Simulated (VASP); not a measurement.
Crystal: ZrS2.

```
Zr S
1.0
     1.94651    1.06201    5.98935
    -1.94651    1.06201    5.98935
     0.00000   -2.12402    5.98935
Zr S
1 2
Cartesian
  0.0000 0.0000 0.0000
  0.0000 0.0235 4.5980
  0.0000 -0.0235 13.3701
```

This cell differs from its parent crystal: uniaxial x strain +5.8%.

Base run:

```yaml
Program: VASP 6.6.1
Functional: r2SCAN
Potentials_or_basis: VASP PAW PBE potentials, release 64 (Zr_sv, S)
Cutoff: 520 eV
k_mesh: 8 × 8 × 8
Occupations: gaussian, width 0.01 eV
Spin: no spin polarisation
```

Its results: band gap on the k mesh 1.24 eV, indirect (least direct gap 1.54 eV); pressure -2.2 GPa; largest force 0.028 eV/Å.

The run is repeated on the same cell with these changes: functional from r2SCAN to PBE; occupations from gaussian, width 0.01 eV to fermi-dirac, width 0.02 eV. What comes out?

Band gap on the k mesh 0.94 eV, indirect (least direct gap 1.23 eV); pressure -1.6 GPa; largest force 0.025 eV/Å.

Caveats: the PAW data sets were made with another functional, which shifts forces and pressure a little (some runs).

A k mesh can miss the band edges.

Wall times with 3 atoms in the input: PBE single point, 3.4 min; r2SCAN single point, 13 min. They ran on one MPI rank of Intel Xeon 6975P-C (Granite Rapids). Launch command: `mpirun -np 1 vasp_std > vasp.out`. Each time covers all that its run computed. The hosts were shared with other jobs, which can slow a run.
